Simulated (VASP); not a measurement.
# BaS (Fm-3m) in VASP: a series of runs

Runs on BaS. Level: r2SCAN. Tasks: single point.

All numbers are computed with VASP 6.6.1; they aren't measurements. Logs are shortened: lines on timing, memory, paths and dates and some standing lists are left out, and cuts for length are marked.

## Step 1: The cell of the first run

Symmetry: Fm-3m, No. 225, cubic system. The conventional cell has a = 6.451 Å, b = 6.451 Å, c = 6.451 Å, α = 90.00°, β = 90.00°, γ = 90.00°. Ba (site symmetry m-3m) has 6 S at 3.23 Å within 4.2 Å. Within 4.2 Å of S (site symmetry m-3m) lie 6 Ba at 3.23 Å.

## Step 2: Single point, r2SCAN

Contents of POSCAR:

```
BaS
1.0
    0.0000000000      3.2256756180      3.2256756180
    3.2256756180      0.0000000000      3.2256756180
    3.2256756180      3.2256756180      0.0000000000
Ba S
1 1
Direct
    0.0000000000      0.0000000000      0.0000000000
    0.5000000000      0.5000000000      0.5000000000
```

Contents of INCAR.step1:

```
PREC     = Accurate       # precision mode
ENCUT    = 550            # plane-wave cutoff, eV
ISMEAR   = -1             # smearing method
SIGMA    = 0.02           # smearing width, eV
LREAL    = F              # projectors in reciprocal space
LASPH    = T              # aspherical terms in the spheres
NELM     = 120            # most SCF steps
NBANDS   = 15             # bands
GGA      = PE             # functional
ALGO     = Normal         # electronic algorithm
EDIFF    = 1E-5           # SCF threshold, eV
LWAVE    = T              # write WAVECAR
LCHARG   = F              # write CHGCAR
GGA_COMPAT= F
```

Contents of INCAR.step2:

```
PREC     = Accurate       # precision mode
ENCUT    = 550            # plane-wave cutoff, eV
EDIFF    = 1E-6           # SCF threshold, eV
ISMEAR   = -1             # smearing method
SIGMA    = 0.02           # smearing width, eV
LREAL    = F              # projectors in reciprocal space
LASPH    = T              # aspherical terms in the spheres
NELM     = 120            # most SCF steps
ALGO     = Normal         # electronic algorithm
ISIF     = 2              # what is computed and relaxed
LWAVE    = F              # write WAVECAR
LCHARG   = T              # write CHGCAR
METAGGA  = R2SCAN         # meta-GGA
LMIXTAU  = T            
LELF     = T              # ELF
LVHAR    = T            
NBANDS   = 15             # bands
ISTART   = 1            
GGA_COMPAT= F
```

Contents of KPOINTS:

```
Automatic mesh
0
Gamma
  7 7 7
```

Potentials or basis: VASP PAW PBE potentials, release 64 (Ba_sv, S).

The run is started by

```bash
$ cat potpaw_PBE.64/Ba_sv/POTCAR potpaw_PBE.64/S/POTCAR > POTCAR
$ cp INCAR.step1 INCAR
$ mpirun -np 1 vasp_std > vasp.out
$ cp INCAR.step2 INCAR
$ mpirun -np 1 vasp_std > vasp.out
```

OUTCAR:

```text
PREC = Accurate
   ENCUT = 550
   EDIFF = 1E-6
   ISMEAR = -1
   LREAL = F
   LASPH = T
   NELM = 120
   ISIF = 2
   METAGGA = R2SCAN
   ISTART = 1

 ion  position               nearest neighbor table
   1  0.000  0.000  0.000-   2 3.23   2 3.23   2 3.23   2 3.23   2 3.23   2 3.23
   2  0.500  0.500  0.500-   1 3.23   1 3.23   1 3.23   1 3.23   1 3.23   1 3.23

  LATTYP: Found a face centered cubic cell.
 ALAT       =     6.4513512360

  Lattice vectors:

 A1 = (   0.0000000000,   3.2256756180,   3.2256756180)
 A2 = (   3.2256756180,   0.0000000000,   3.2256756180)
 A3 = (   3.2256756180,   3.2256756180,   0.0000000000)

Analysis of symmetry for initial positions (statically):
=====================================================================
 Subroutine PRICEL returns:
 Original cell was already a primitive cell.

 Routine SETGRP: Setting up the symmetry group for a
 face centered cubic supercell.

 Subroutine GETGRP returns: Found 48 space group operations
 (whereof 48 operations were pure point group operations)
 out of a pool of 48 trial point group operations.

The static configuration has the point symmetry O_h .

Analysis of symmetry for dynamics (positions and initial velocities):
=====================================================================
 Subroutine PRICEL returns:
 Original cell was already a primitive cell.

 Routine SETGRP: Setting up the symmetry group for a
 face centered cubic supercell.

 Subroutine GETGRP returns: Found 48 space group operations
 (whereof 48 operations were pure point group operations)
 out of a pool of 48 trial point group operations.

The dynamic configuration has the point symmetry O_h .

 Subroutine INISYM returns: Found 48 space group operations
 (whereof 48 operations are pure point group operations),
 and found     1 'primitive' translations

----------------------------------------------------------------------------------------

                                     Primitive cell

  volume of cell :      67.1262

  direct lattice vectors                    reciprocal lattice vectors
     0.000000000  3.225675618  3.225675618    -0.155006287  0.155006287  0.155006287
     3.225675618  0.000000000  3.225675618     0.155006287 -0.155006287  0.155006287
     3.225675618  3.225675618  0.000000000     0.155006287  0.155006287 -0.155006287

  length of vectors
     4.561794207  4.561794207  4.561794207     0.268478764  0.268478764  0.268478764

  position of ions in fractional coordinates (direct lattice)
     0.000000000  0.000000000  0.000000000
     0.500000000  0.500000000  0.500000000

  ion indices of the primitive-cell ions
   primitive index   ion index
[... 81 lines left out ...]
   NUPDOWN=      -1.0000    fix difference up-down
   EMIN   =  10.00;   EMAX   =-10.00  energy-range for DOS
   EFERMI =   0.00;   METHOD = LEGACY
   ISMEAR =    -1;   SIGMA  =   0.02  broadening in eV -4-tet -1-fermi 0-gaus
   EFERMI_NEDOS =   21; number of points for ismear=-14 and -15
   IALGO  =     38    algorithm
   IMIX   =      4    mixing-type and parameters
     AMIX     =   0.40;   BMIX     =  1.00
     AMIX_MAG =   1.60;   BMIX_MAG =  1.00
  volume/ion in A,a.u.               =      33.56       226.49
  Fermi-wavevector in a.u.,A,eV,Ry     =   1.015042  1.918152 14.018230  1.030311
  Thomas-Fermi vector in A             =   2.148305
   LORBIT       =      0    0 simple, 1 ext, 2 COOP (PROOUT), +10 PAW based schemes
   METAGGA = R2SCAN    functional components
   LHFCALC =     F    Hartree Fock is set to
   AEXX    =    0.0000 exact exchange contribution
   IVDW    =     0    specifies the selected vdW correction
   LEPSILON=     F    determine dielectric tensor
   LRPA    =     F    only Hartree local field effects (RPA)
 non-spin polarized calculation
  energy-cutoff  :      550.00
  volume of cell :       67.13
 maximum number of plane-waves:      1992
   NGX = 17   NGY = 17   NGZ = 17

 number of electron      16.0000001 magnetization

 Free energy of the ion-electron system (eV)
  ---------------------------------------------------
  ext. energy  EPLUGINS =         0.00000000
  ---------------------------------------------------
  free energy    TOTEN  =       -39.20708735 eV

  energy without entropy =      -39.20708735  energy(sigma->0) =      -39.20708735

 E-fermi :   1.5503     XC(G=0):  -8.9483

 val. band max:        1.0670969604   @ k =   0.0000   0.0000   0.0000
 cond. band min:       3.6385433652   @ k =   0.4286   0.4286   0.0000
 fundamental gap:      2.5714464048
 Fermi energy:         1.5502802079

 k-point     1 :       0.0000    0.0000    0.0000
  band No.  band energies     occupation
      1     -25.8427      2.00000
      2     -10.4790      2.00000
      3     -10.4790      2.00000
      4     -10.4790      2.00000
      5      -9.6847      2.00000
      6       1.0671      2.00000
      7       1.0671      2.00000
      8       1.0671      2.00000
      9       5.1343      0.00000
     10       5.3683      0.00000
     11       5.3683      0.00000
     12       5.3683      0.00000
     13       6.3761      0.00000
     14       6.3761      0.00000
[... 329 lines left out ...]
      2     -11.0832      2.00000
      3     -10.8036      2.00000
      4     -10.6721      2.00000
      5      -9.0366      2.00000
      6      -0.0212      2.00000
      7       0.4874      2.00000
      8       0.5366      2.00000
      9       5.3926      0.00000
     10       6.3095      0.00000
     11       7.9668      0.00000
     12       8.6928      0.00000
     13       8.6948      0.00000
     14      10.7728      0.00000
     15      11.6764      0.00000

------------------------ aborting loop because EDIFF is reached ----------------------------------------

  FORCE on cell =-STRESS in cart. coord.  units (eV):
  Direction    XX          YY          ZZ          XY          YZ          ZX
  --------------------------------------------------------------------------------------
  -------------------------------------------------------------------------------------
  Total        0.0006649      0.0006649      0.0006649      0.0000000      0.0000000      0.0000000
  in kB        0.0158710      0.0158710      0.0158710      0.0000000      0.0000000      0.0000000
  external PRESSURE =       0.0158710 kB  Pullay stress =       0.0000000 kB

 VOLUME and BASIS-vectors are now :
 -----------------------------------------------------------------------------
  energy-cutoff  :      550.00
  volume of cell :       67.13
      direct lattice vectors                 reciprocal lattice vectors
     0.000000000  3.225675618  3.225675618    -0.155006287  0.155006287  0.155006287
     3.225675618  0.000000000  3.225675618     0.155006287 -0.155006287  0.155006287
     3.225675618  3.225675618  0.000000000     0.155006287  0.155006287 -0.155006287

 POSITION                                       TOTAL-FORCE (eV/Angst)
 -----------------------------------------------------------------------------------
      0.00000      0.00000      0.00000         0.000000     -0.000000     -0.000000
      3.22568      3.22568      3.22568        -0.000000      0.000000      0.000000
 -----------------------------------------------------------------------------------
    total drift:                                0.000000      0.000000      0.000000

  FREE ENERGIE OF THE ION-ELECTRON SYSTEM (eV)
  ---------------------------------------------------
  free  energy   TOTEN  =       -39.2070873461 eV

  energy  without entropy=      -39.2070873461  energy(sigma->0) =      -39.20708735
```

OSZICAR.step1:

```text
N       E                     dE             d eps       ncg     rms          rms(c)
DAV:   1     0.877935659659E+02    0.87794E+02   -0.71799E+03   600   0.982E+02
DAV:   2    -0.526373408282E+01   -0.93057E+02   -0.83485E+02   799   0.169E+02
DAV:   3    -0.105848585291E+02   -0.53211E+01   -0.52802E+01   842   0.432E+01
DAV:   4    -0.106832261837E+02   -0.98368E-01   -0.98345E-01   752   0.604E+00
DAV:   5    -0.106861169789E+02   -0.28908E-02   -0.28907E-02   822   0.875E-01    0.463E+00
DAV:   6    -0.101751661618E+02    0.51095E+00   -0.69697E-01   691   0.502E+00    0.315E+00
DAV:   7    -0.101783490086E+02   -0.31828E-02   -0.18862E-01   790   0.243E+00    0.209E+00
DAV:   8    -0.101925029080E+02   -0.14154E-01   -0.24663E-02   677   0.114E+00    0.196E-01
DAV:   9    -0.101933304979E+02   -0.82759E-03   -0.33713E-03   782   0.432E-01    0.169E-01
DAV:  10    -0.101942154672E+02   -0.88497E-03   -0.10142E-03   635   0.213E-01    0.441E-02
DAV:  11    -0.101943271189E+02   -0.11165E-03   -0.14410E-04   747   0.735E-02    0.148E-02
DAV:  12    -0.101943305765E+02   -0.34577E-05   -0.73050E-06   543   0.183E-02
   1 F= -.10194331E+02 E0= -.10194331E+02  d E =-.358013E-12
```

Run time: 2.2 min. Hardware: 1 thread of Intel Xeon 8259CL, shared host; peak memory 0.22 GiB.

Results:

```yaml
Free_energy: -39.2071 eV
Pressure: 0.0 GPa
Band_gap_on_the_k_mesh: 2.57 eV (least direct gap 2.73 eV)
```

Levels at points of the mesh, in eV from the valence-band top:
| k point | band 5 | band 6 | band 7 | band 8 | band 9 | band 10 | band 11 | band 12 |
| --- | --- | --- | --- | --- | --- | --- | --- | --- |
| (0.00, 0.00, 0.00) | -10.75 | 0.00 | 0.00 | 0.00 | 4.07 | 4.30 | 4.30 | 4.30 |

Caveat: the PAW data sets were made with another functional, which shifts forces and pressure a little; spin-orbit coupling is left out, which moves the levels of the heavy elements; an odd mesh through Γ misses points on the zone boundary, where band edges can lie.

## Step 3: Single point, r2SCAN (34.23 Å³/atom)

This run uses another cell than the first one, of 34.23 Å³/atom.

Contents of POSCAR:

```
BaS
1.0
    0.0000000000      3.2470383308      3.2470383308
    3.2470383308      0.0000000000      3.2470383308
    3.2470383308      3.2470383308      0.0000000000
Ba S
1 1
Direct
    0.0000000000      0.0000000000      0.0000000000
    0.5000000000      0.5000000000      0.5000000000
```

Contents of INCAR.step1:

```
SYSTEM = BaS
PREC     = Accurate       ! precision mode
ENCUT    = 550            ! plane-wave cutoff, eV
ISMEAR   = -1             ! smearing method
SIGMA    = 0.02           ! smearing width, eV
LREAL    = .False.        ! projectors in reciprocal space
LASPH    = .True.         ! aspherical terms in the spheres
NELM     = 120            ! most SCF steps
NBANDS   = 15             ! bands
GGA      = PE             ! functional
ALGO     = Normal         ! electronic algorithm
EDIFF    = 1E-5           ! SCF threshold, eV
LWAVE    = .True.         ! write WAVECAR
LCHARG   = .False.        ! write CHGCAR
GGA_COMPAT= .False.
```

Contents of INCAR.step2:

```
SYSTEM = BaS
PREC     = Accurate       ! precision mode
ENCUT    = 550            ! plane-wave cutoff, eV
EDIFF    = 1E-6           ! SCF threshold, eV
ISMEAR   = -1             ! smearing method
SIGMA    = 0.02           ! smearing width, eV
LREAL    = .False.        ! projectors in reciprocal space
LASPH    = .True.         ! aspherical terms in the spheres
NELM     = 120            ! most SCF steps
ALGO     = Normal         ! electronic algorithm
ISIF     = 2              ! what is computed and relaxed
LWAVE    = .False.        ! write WAVECAR
LCHARG   = .True.         ! write CHGCAR
METAGGA  = R2SCAN         ! meta-GGA
LMIXTAU  = .True.       
LELF     = .True.         ! ELF
LVHAR    = .True.       
NBANDS   = 15             ! bands
ISTART   = 1            
GGA_COMPAT= .False.
```

Contents of KPOINTS:

```
regular mesh
0
Gamma
  7 7 7
  0 0 0
```

Potentials or basis: VASP PAW PBE potentials, release 64 (Ba_sv, S).

The run is started by

```bash
$ cat potpaw_PBE.64/Ba_sv/POTCAR potpaw_PBE.64/S/POTCAR > POTCAR
$ cp INCAR.step1 INCAR
$ mpirun -np 1 vasp_std > vasp.out
$ cp INCAR.step2 INCAR
$ mpirun -np 1 vasp_std > vasp.out
```

It took 2.6 min on 1 thread of Intel Xeon 8259CL, shared host; peak memory 0.22 GiB.

It converged, with:

```
Free energy            : -39.2036 eV
Pressure               : -0.8 GPa
Band gap on the k mesh : 2.60 eV (least direct gap 2.77 eV)
```

Levels at points of the mesh, in eV from the valence-band top:
```csv
k point,band 5,band 6,band 7,band 8,band 9,band 10,band 11,band 12
"(0.00, 0.00, 0.00)",-10.72,0.00,0.00,0.00,3.97,4.29,4.29,4.29
```

Caveat: the PAW data sets were made with another functional, which shifts forces and pressure a little; spin-orbit coupling is left out, which moves the levels of the heavy elements; an odd mesh through Γ misses points on the zone boundary, where band edges can lie.
